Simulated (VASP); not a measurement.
# H8C5S3O3 in VASP: single point with PBE+D3(BJ)

Aim: the single point of H8C5S3O3 with PBE+D3(BJ).

Program: VASP 6.6.1. These are calculated values, not measurements. Logs are shortened: lines on timing, memory, paths and dates and some standing lists are left out, and cuts for length are marked.

## (1) The cell of the first run

The cell holds a disordered packing, 38 atoms: a = 9.086 Å, b = 9.086 Å, c = 9.086 Å, α = 90.00°, β = 90.00°, γ = 90.00°.

## (2) Single point, PBE+D3(BJ)

Contents of INCAR:

```
PREC = Accurate
ENCUT = 1000
EDIFF = 1E-6
ISMEAR = -1
SIGMA = 0.05
LREAL = Auto
LASPH = T
NELM = 120
ALGO = Normal
ISIF = 2
LWAVE = F
LCHARG = F
GGA = PE
IVDW = 12
NBANDS = 89
GGA_COMPAT = F
```

Contents of KPOINTS:

```
regular mesh
0
Gamma
  1 1 1
```

Contents of POSCAR:

```
H8C5S3O3
1.0
    9.0856030000      0.0000000000      0.0000000000
    0.0000000000      9.0856030000      0.0000000000
    0.0000000000      0.0000000000      9.0856030000
C H O S
10 16 6 6
Direct
    0.6099980376      0.8051309308      0.0186228696
    0.2608302388      0.3243042867      0.6931625782
    0.1823214155      0.8171609523      0.3079817597
    0.9311104612      0.1586906230      0.3715108397
    0.8733927732      0.4589898986      0.9637995409
    0.0247534478      0.0243792294      0.8097866482
    0.3013668988      0.7013843770      0.7524651914
    0.8922137584      0.6481132843      0.5402173086
    0.6073234765      0.1979285249      0.8821538868
    0.4967199205      0.4719554662      0.3444130235
    0.7083514435      0.8485402675     -0.0314453537
    0.6360722563      0.7598505019      0.1238993163
    0.5597867307      0.7180481031     -0.0438606001
    0.5308618481      0.8927750860      0.0176543043
    0.3043826590      0.3458658715      0.8033699029
    0.1449105800      0.2859579051      0.7003057475
    0.3315905395      0.2417120801      0.6422248474
    0.2573742216      0.4225256155      0.6241412925
    0.1981376470      0.8059564126      0.4274785064
    0.0693624848      0.8576645931      0.2926828302
    0.2086707949      0.7162100303      0.2505942644
    0.2559543929      0.9033742725      0.2671699391
    0.8411439505      0.1883199167      0.2906686546
    1.0319623255      0.1932948204      0.3128355928
    0.9255852363      0.0355947756      0.3866116536
    0.9282047653      0.2149224438      0.4786363657
    0.8535261776      0.4431406479      0.8359489183
    0.0534912212     -0.0141652678      0.6887710150
    0.3746806899      0.7165402230      0.6485095155
    0.9858454084      0.5675132405      0.5120958950
    0.6224132840      0.1503257406      0.7655298168
    0.4215900695      0.5431009918      0.2743351212
    0.9129388550      0.5025092996      1.1235247677
   -0.0197345184      0.0581799579      0.9794396696
    0.2044223152      0.6778196230      0.8947892616
    0.7575391529      0.7675219796      0.5671500285
    0.5533149533      0.2411617589      1.0464467796
    0.6101081018      0.3764747370      0.4449897272
```

Potentials or basis: VASP PAW PBE potentials, release 64 (C_h, H_h, O_h, S).

Run with:

```sh
cat potpaw_PBE.64/C_h/POTCAR potpaw_PBE.64/H_h/POTCAR potpaw_PBE.64/O_h/POTCAR potpaw_PBE.64/S/POTCAR > POTCAR
mpirun -np 1 vasp_gam > vasp.out
```

OUTCAR:

```text
PREC = Accurate
   ENCUT = 1000
   EDIFF = 1E-6
   ISMEAR = -1
   LREAL = Auto
   LASPH = T
   NELM = 120
   ISIF = 2
   GGA = PE
   IVDW = 12
 IVDW          = 12

 ion  position               nearest neighbor table
   1  0.610  0.805  0.019-  12 1.07  14 1.07  13 1.08  11 1.08
   2  0.261  0.324  0.693-  17 1.09  18 1.09  15 1.09  16 1.11
   3  0.182  0.817  0.308-  21 1.08  22 1.09  20 1.10  19 1.10
   4  0.931  0.159  0.372-  26 1.10  24 1.11  25 1.13  23 1.13
   5  0.873  0.459  0.964-  27 1.18  33 1.55
   6  0.025  0.024  0.810-  28 1.18  34 1.62
   7  0.301  0.701  0.752-  29 1.16  35 1.58
   8  0.892  0.648  0.540-  30 1.15  36 1.65
   9  0.607  0.198  0.882-  31 1.15  37 1.62
  10  0.497  0.472  0.344-  32 1.14  38 1.63
  11  0.708  0.849  0.969-   1 1.08
  12  0.636  0.760  0.124-   1 1.07
  13  0.560  0.718  0.956-   1 1.08
  14  0.531  0.893  0.018-   1 1.07
  15  0.304  0.346  0.803-   2 1.09
  16  0.145  0.286  0.700-   2 1.11
[... 20 lines left out ...]
  37  0.553  0.241  0.046-   9 1.62
  38  0.610  0.376  0.445-  10 1.63

  LATTYP: Found a simple cubic cell.
 ALAT       =     9.0856030000

  Lattice vectors:

 A1 = (   9.0856030000,   0.0000000000,   0.0000000000)
 A2 = (   0.0000000000,   9.0856030000,   0.0000000000)
 A3 = (   0.0000000000,   0.0000000000,   9.0856030000)

Analysis of symmetry for initial positions (statically):
=====================================================================
 Subroutine PRICEL returns:
 Original cell was already a primitive cell.

 Routine SETGRP: Setting up the symmetry group for a
 simple cubic supercell.

 Subroutine GETGRP returns: Found  1 space group operations
 (whereof  1 operations were pure point group operations)
 out of a pool of 48 trial point group operations.

The static configuration has the point symmetry C_1 .

Analysis of symmetry for dynamics (positions and initial velocities):
=====================================================================
 Subroutine PRICEL returns:
 Original cell was already a primitive cell.

 Routine SETGRP: Setting up the symmetry group for a
 simple cubic supercell.

 Subroutine GETGRP returns: Found  1 space group operations
 (whereof  1 operations were pure point group operations)
 out of a pool of 48 trial point group operations.

The dynamic configuration has the point symmetry C_1 .

 Subroutine INISYM returns: Found  1 space group operations
 (whereof  1 operations are pure point group operations),
 and found     1 'primitive' translations

----------------------------------------------------------------------------------------

                                     Primitive cell

  volume of cell :     750.0000

  direct lattice vectors                    reciprocal lattice vectors
     9.085603000  0.000000000  0.000000000     0.110064241  0.000000000  0.000000000
     0.000000000  9.085603000  0.000000000     0.000000000  0.110064241  0.000000000
     0.000000000  0.000000000  9.085603000     0.000000000  0.000000000  0.110064241

  length of vectors
     9.085603000  9.085603000  9.085603000     0.110064241  0.110064241  0.110064241

  position of ions in fractional coordinates (direct lattice)
     0.609998038  0.805130931  0.018622870
     0.260830239  0.324304287  0.693162578
     0.182321415  0.817160952  0.307981760
     0.931110461  0.158690623  0.371510840
     0.873392773  0.458989899  0.963799541
     0.024753448  0.024379229  0.809786648
[... 30 lines left out ...]
     0.553314953  0.241161759  0.046446780
     0.610108102  0.376474737  0.444989727

  ion indices of the primitive-cell ions
   primitive index   ion index
                 1           1
                 2           2
                 3           3
                 4           4
                 5           5
                 6           6
[... 30 lines left out ...]
                37          37
                38          38

----------------------------------------------------------------------------------------

 KPOINTS: regular mesh

Automatic generation of k-mesh.
 Grid dimensions read from file:
 generate k-points for:    1    1    1

 Generating k-lattice:

  Cartesian coordinates                     Fractional coordinates (reciprocal lattice)
     0.110064241  0.000000000  0.000000000     1.000000000  0.000000000  0.000000000
     0.000000000  0.110064241  0.000000000     0.000000000  1.000000000  0.000000000
     0.000000000  0.000000000  0.110064241     0.000000000  0.000000000  1.000000000

  Length of vectors
     0.110064241  0.110064241  0.110064241

  Shift w.r.t. Gamma in fractional coordinates (k-lattice)
     0.000000000  0.000000000  0.000000000

 Subroutine IBZKPT returns following result:
 ===========================================

 Found      1 irreducible k-points:

 Following reciprocal coordinates:
            Coordinates               Weight
  0.000000  0.000000  0.000000      1.000000
   k-points           NKPTS =      1   k-points in BZ     NKDIM =      1   number of bands    NBANDS=     89
   number of dos      NEDOS =    301   number of ions     NIONS =     38
   total plane-waves  NPLWV = 884736
   dimension x,y,z NGX =    96 NGY =   96 NGZ =   96
   dimension x,y,z NGXF=   192 NGYF=  192 NGZF=  192
   ions per type =              10  16   6   6
   NGX,Y,Z   is equivalent  to a cutoff of  17.57, 17.57, 17.57 a.u.
   NGXF,Y,Z  is equivalent  to a cutoff of  35.13, 35.13, 35.13 a.u.
 SYSTEM =  unknown system
   PREC   = accura    normal or accurate (medium, high low for compatibility)
   ISTART =      0    job   : 0-new  1-cont  2-samecut
   ICHARG =      2    charge: 1-file 2-atom 10-const
   ISPIN  =      1    spin polarized calculation?
   LNONCOLLINEAR =      F non collinear calculations
   LSORBIT =      F    spin-orbit coupling
   LASPH  =      T    aspherical Exc in radial PAW
   ENCUT  = 1000.0 eV  73.50 Ry    8.57 a.u.  23.43 23.43 23.43*2*pi/ulx,y,z
   NELM   =    120;   NELMIN=  2; NELMDL= -5     # of ELM steps
   EDIFF  = 0.1E-05   stopping-criterion for ELM
   LREAL  =      T    real-space projection
   EDIFFG = 0.1E-04   stopping-criterion for IOM
   NSW    =      0    number of steps for IOM
   IBRION =     -1    ionic relax: 0-MD 1-quasi-New 2-CG
   NFREE  =      0    steps in history (QN), initial steepest desc. (CG)
   ISIF   =      2    stress and relaxation
   ISYM   =      2    0-nonsym 1-usesym 2-fastsym
   POTIM  = 0.5000    time-step for ionic-motion
   TEBEG  =    0.0;   TEEND  =   0.0 temperature during run
   PSTRESS=    0.0 pullay stress
   NELECT =     128.0000    total number of electrons
   NUPDOWN=      -1.0000    fix difference up-down
   EMIN   =  10.00;   EMAX   =-10.00  energy-range for DOS
   EFERMI =   0.00;   METHOD = LEGACY
   ISMEAR =    -1;   SIGMA  =   0.05  broadening in eV -4-tet -1-fermi 0-gaus
   EFERMI_NEDOS =   21; number of points for ismear=-14 and -15
   IALGO  =     38    algorithm
   IMIX   =      4    mixing-type and parameters
     AMIX     =   0.40;   BMIX     =  1.00
     AMIX_MAG =   1.60;   BMIX_MAG =  1.00
  volume/ion in A,a.u.               =      19.74       133.19
  Fermi-wavevector in a.u.,A,eV,Ry     =   0.908081  1.716024 11.219505  0.824610
  Thomas-Fermi vector in A             =   2.031964
   LORBIT       =      0    0 simple, 1 ext, 2 COOP (PROOUT), +10 PAW based schemes
   GGA     = PE    functional components
   LHFCALC =     F    Hartree Fock is set to
   AEXX    =    0.0000 exact exchange contribution
   IVDW    =    12    specifies the selected vdW correction
   LEPSILON=     F    determine dielectric tensor
   LRPA    =     F    only Hartree local field effects (RPA)
 non-spin polarized calculation
  energy-cutoff  :     1000.00
  volume of cell :      750.00
 maximum number of plane-waves:     26906
 NGX is ok and might be reduce to    96
   NGX = 47   NGY = 47   NGZ = 47

 number of electron     128.0000000 magnetization

 Free energy of the ion-electron system (eV)
  ---------------------------------------------------
  ext. energy  EPLUGINS =         0.00000000
  ---------------------------------------------------
  free energy    TOTEN  =      -215.21444147 eV

  energy without entropy =     -215.21444147  energy(sigma->0) =     -215.21444147

 E-fermi :  -2.0723     XC(G=0):  -6.0812

 val. band max:       -3.2807822172   @ k =   0.0000   0.0000   0.0000
 cond. band min:       1.1039186496   @ k =   0.0000   0.0000   0.0000
 fundamental gap:      4.3847008668
 Fermi energy:        -2.0723184975

 k-point     1 :       0.0000    0.0000    0.0000
  band No.  band energies     occupation
      1     -25.5276      2.00000
      2     -25.3135      2.00000
      3     -25.2820      2.00000
      4     -24.9362      2.00000
      5     -24.7600      2.00000
      6     -24.6079      2.00000
[... 68 lines left out ...]
     75       1.7992      0.00000
     76       1.8358      0.00000
 [bands above 76 left out]

------------------------ aborting loop because EDIFF is reached ----------------------------------------

 Edisp (eV)   -1.95059

 E8    (eV) :    -0.5352

  FORCE on cell =-STRESS in cart. coord.  units (eV):
  Direction    XX          YY          ZZ          XY          YZ          ZX
  --------------------------------------------------------------------------------------
  -------------------------------------------------------------------------------------
  Total      -3.99264    -1.56561    -8.56174     1.94968    -0.51370     1.81006
  in kB      -8.52923    -3.34450   -18.28990     4.16499    -1.09738     3.86673
  external pressure =      -10.05 kB  Pullay stress =        0.00 kB

 VOLUME and BASIS-vectors are now :
 -----------------------------------------------------------------------------
  energy-cutoff  :     1000.00
  volume of cell :      750.00
      direct lattice vectors                 reciprocal lattice vectors
     9.085603000  0.000000000  0.000000000     0.110064241  0.000000000  0.000000000
     0.000000000  9.085603000  0.000000000     0.000000000  0.110064241  0.000000000
     0.000000000  0.000000000  9.085603000     0.000000000  0.000000000  0.110064241

 POSITION                                       TOTAL-FORCE (eV/Angst)
 -----------------------------------------------------------------------------------
      5.54220      7.31510      0.16920        -0.087124      0.001509     -0.539823
      2.36980      2.94650      6.29780        -0.591707     -0.248393      0.004062
      1.65650      7.42440      2.79820        -0.113979      0.801028      0.491146
      8.45970      1.44180      3.37540        -0.348934     -0.591470     -1.122386
      7.93530      4.17020      8.75670         0.142829      0.517980     -1.915554
      0.22490      0.22150      7.35740        -0.398392     -0.580383      0.852734
[... 30 lines left out ...]
      5.02720      2.19110      0.42200         1.056985     -0.226520     -1.905884
      5.54320      3.42050      4.04300        -1.671241      1.201763     -1.404294
 -----------------------------------------------------------------------------------
    total drift:                               -0.006857      0.011470      0.006605

  FREE ENERGIE OF THE ION-ELECTRON SYSTEM (eV)
  ---------------------------------------------------
  free  energy   TOTEN  =      -217.1650331272 eV

  energy  without entropy=     -217.1650331272  energy(sigma->0) =     -217.16503313
```

It took 10 min on 1 thread of Intel Xeon 6975P-C (Granite Rapids), shared host; peak memory 1.4 GiB.

Results:

* Free energy: -217.1650 eV
* Pressure: -1.0 GPa
* Largest force: 5.659 eV/Å
* Band gap on the k mesh: 4.38 eV
* Dispersion energy per atom: -0.051 eV

Forces on the atoms (eV/Å):
```
C   -0.087  0.002 -0.540
C   -0.592 -0.248  0.004
C   -0.114  0.801  0.491
C   -0.349 -0.591 -1.122
C    0.143  0.518 -1.916
C   -0.398 -0.580  0.853
C   -0.612 -0.230  1.047
C   -3.403  3.106  0.441
C   -1.801  0.311  3.137
C    3.633 -2.845  3.277
H    0.560 -0.090 -0.421
H    0.017  0.040  1.025
H    0.058 -0.580 -0.639
H   -0.535  0.586  0.587
H   -0.116  0.241  0.006
H    0.542 -0.042  0.074
H   -0.104 -0.160 -0.191
H    0.251  0.173  0.061
H    0.166 -0.133 -0.202
H    0.039 -0.348 -0.269
H   -0.225 -0.350 -0.103
H    0.106  0.060  0.030
H    0.385 -0.001  1.109
H    0.041 -0.372  0.327
H    0.268  0.994 -0.015
H   -0.339 -0.022 -0.284
O   -0.084 -0.321  1.252
O   -0.255  0.795  1.531
O    0.180  0.103 -0.325
O    0.966 -0.914 -0.089
O    0.762 -0.147 -1.283
O   -1.978  1.648 -1.836
S   -0.041 -0.164  0.664
S    0.675 -0.225 -2.353
S    0.439  0.191 -0.684
S    2.417 -2.178 -0.334
S    1.057 -0.227 -1.906
S   -1.671  1.202 -1.404
```

Stress tensor (GPa, compression positive):
```
-0.85  0.42  0.39
 0.42 -0.33 -0.11
 0.39 -0.11 -1.83
```

Levels at points of the mesh, in eV from the valence-band top:
```csv
k point,band 61,band 62,band 63,band 64,band 65,band 66,band 67,band 68
"(0.00, 0.00, 0.00)",-0.33,-0.22,-0.17,0.00,4.38,4.52,4.58,4.66
```

Caveat: the k points lie up to 0.69 Å⁻¹ apart; the atoms stand as in a frame of molecular dynamics.
